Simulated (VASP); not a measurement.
Be: single point with PBEsol

Be:

```
CELL_PARAMETERS angstrom
2.25965 0.00000 0.00000
-1.12982 1.95691 0.00000
0.00000 0.00000 3.54397
ATOMIC_POSITIONS crystal
Be 0.33333 0.66667 0.25000
Be 0.66667 0.33333 0.75000
```

```json
{
 "Program": "VASP 6.6.1",
 "Task": "single point",
 "Functional": "PBEsol",
 "Potentials or basis": "VASP PAW PBE potentials, release 64 (Be)",
 "Cutoff": "600 eV",
 "k mesh": "12 × 12 × 7",
 "Occupations": "fermi-dirac, width 0.1 eV",
 "Spin": "no spin polarisation",
 "Dipole correction": "no",
 "Further INCAR settings": "ALGO = Normal; EDIFF = 1e-06; NBANDS = 9"
}
```

| Property | Result |
| --- | --- |
| Pressure | 0.4 GPa |
| Band gap on the k mesh | zero (bands 2 and 3 overlap by 1.90 eV) |

Stress tensor (GPa, compression positive):
```
-0.24  0.00  0.00
 0.00 -0.24  0.00
 0.00  0.00  1.59
```

Levels at points of the mesh, in eV from the Fermi level:
| k point | band 1 | band 2 | band 3 | band 4 | band 5 |
| --- | --- | --- | --- | --- | --- |
| (0.00, 0.00, 0.00) | -11.72 | -4.78 | 0.90 | 15.70 | 15.70 |
| (0.50, 0.00, 0.00) | -5.40 | -3.48 | 3.32 | 6.20 | 6.53 |

Wall time 6.6 s on 1 thread of Intel(R) Xeon(R) Processor (Emerald Rapids), on a shared host, peak memory 0.13 GiB.

Caveat: the PAW data sets were made with another functional, which shifts forces and pressure a little.
